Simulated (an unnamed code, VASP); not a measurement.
## Two plane-wave programs on GaN

```
Ga N
1.0
     0.00000    2.13524    2.13524
     2.13524    0.00000    2.13524
     2.13524    2.13524    0.00000
Ga N
1 1
Cartesian
  0.0000 0.0000 0.0000
  2.1352 2.1352 2.1352
```

Alike in both runs: functional r2SCAN; k mesh 8 × 8 × 8; occupations fermi-dirac, width 0.05 eV; non-collinear spin, spin-orbit coupling.

|  | VASP | unnamed code |
| --- | --- | --- |
| version | VASP 6.6.1 | unnamed code |
| potentials or method | VASP PAW PBE potentials, release 64 (Ga_d, N_h) | unnamed-code PAW |
| plane-wave cutoff (eV) | 1460 | 500 |
| valence electrons in the cell | 18 | 18 |
| task | single point | band structure |

```csv
,VASP,unnamed code,unnamed code less VASP
pressure (GPa),-7.5,-8.5,-1.01
```

VASP's potentials were made for PBE, not for r2SCAN.

How long it took:

- unnamed code: 15 s of wall time on 2 threads of an Arm Neoverse V2, started by `dft run input.yaml --threads 2 --pin off --max-ram 5632MiB --backend cpu --events-out ev --progress --plain --runs-dir out`.

Each time is that of a single run on a host shared with other jobs, which can slow it. A run may also have computed things that aren't shown. The unnamed code was a development build.
